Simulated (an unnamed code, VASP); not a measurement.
**One calculation of ZnCu, two programs**

The input INCAR:

```
ALGO     = Fast           # electronic algorithm
EDIFF    = 1E-6           # SCF threshold, eV
ENCUT    = 520            # plane-wave cutoff, eV
GGA      = PS             # functional
ISIF     = 2              # what is computed and relaxed
ISMEAR   = 0              # smearing method
LASPH    = True           # aspherical terms in the spheres
LCHARG   = False          # write CHGCAR
LREAL    = False          # projectors in reciprocal space
LWAVE    = False          # write WAVECAR
NBANDS   = 18             # bands
NELM     = 100            # most SCF steps
PREC     = Accurate       # precision mode
SIGMA    = 0.15           # smearing width, eV
```

KPOINTS

```
k-points
0
Gamma
  16 16 16
```

The input POSCAR:

```
ZnCu
1.0
    3.0480750000      0.0000000000      0.0000000000
    0.0000000000      2.8419250000      0.0000000000
    0.0000000000      0.0000000000      2.9450000000
Zn Cu
1 1
Direct
    0.5000000000      0.5000000000      0.5000000000
    0.0000000000      0.0000000000      0.0000000000
```

Input for the unnamed code:

```yaml
crystal:
  lattice:
    - [3.048075, 0.0, 0.0]
    - [0.0, 2.841925, 0.0]
    - [0.0, 0.0, 2.945]
  atoms:
    - { symbol: Zn, position: [0.5, 0.5, 0.5] }
    - { symbol: Cu, position: [0.0, 0.0, 0.0] }
basis:
  ecutwfc: 420
kpoints:
  mp_grid: { grid: [16, 16, 16] }
hamiltonian:
  xc: pbesol
scf:
  occupations: { method: gaussian, width: 0.15 }
output:
  forces: true
  stress: true
  eigenvalues: true
```

Change from the starting cell: strain +0.0350 x Voigt [1, -1, 0, 0, 0, 0], atoms carried along.

Alike in both runs: task single point; functional PBEsol; k mesh 16 × 16 × 16; occupations gaussian, width 0.15 eV; no spin polarisation.

|  | VASP | unnamed code |
| --- | --- | --- |
| version | VASP 6.6.1 | unnamed code |
| potentials or method | VASP PAW PBE potentials, release 64 (Zn, Cu) | scalar-relativistic, plane waves, PAW |
| plane-wave cutoff (eV) | 520 | 420 |
| valence electrons in the cell | 23 | 31 |

VASP gave:

```
gap on the k mesh at the Fermi level (eV)                     : none
pressure (GPa)                                                : -3.5
traceless stress, the component that is largest in VASP (GPa) : 0.62
```

Task: Estimate the unnamed code's values.

Result: gap on the k mesh at the Fermi level (eV): none; pressure (GPa): -4.5; traceless stress, the component that is largest in VASP (GPa): 0.60.

VASP's potentials were made for PBE, not for PBEsol. A gap of «none» marks a metal or a gap that the smearing closes. VASP's potentials hold 23 valence electrons a cell and the unnamed code's 31, so a difference there can come from the potentials and not from the codes.

How long it took:

- unnamed code: 20 s of wall time on 1 thread of an Arm Neoverse V1, started by `dft run input.yaml --threads 1 --pin off --max-ram 2560MiB --backend cpu --events-out ev --progress --plain --runs-dir out`.

Each time is that of a single run on a host shared with other jobs, which can slow it. A run may also have computed things that aren't shown. The unnamed code was a development build.
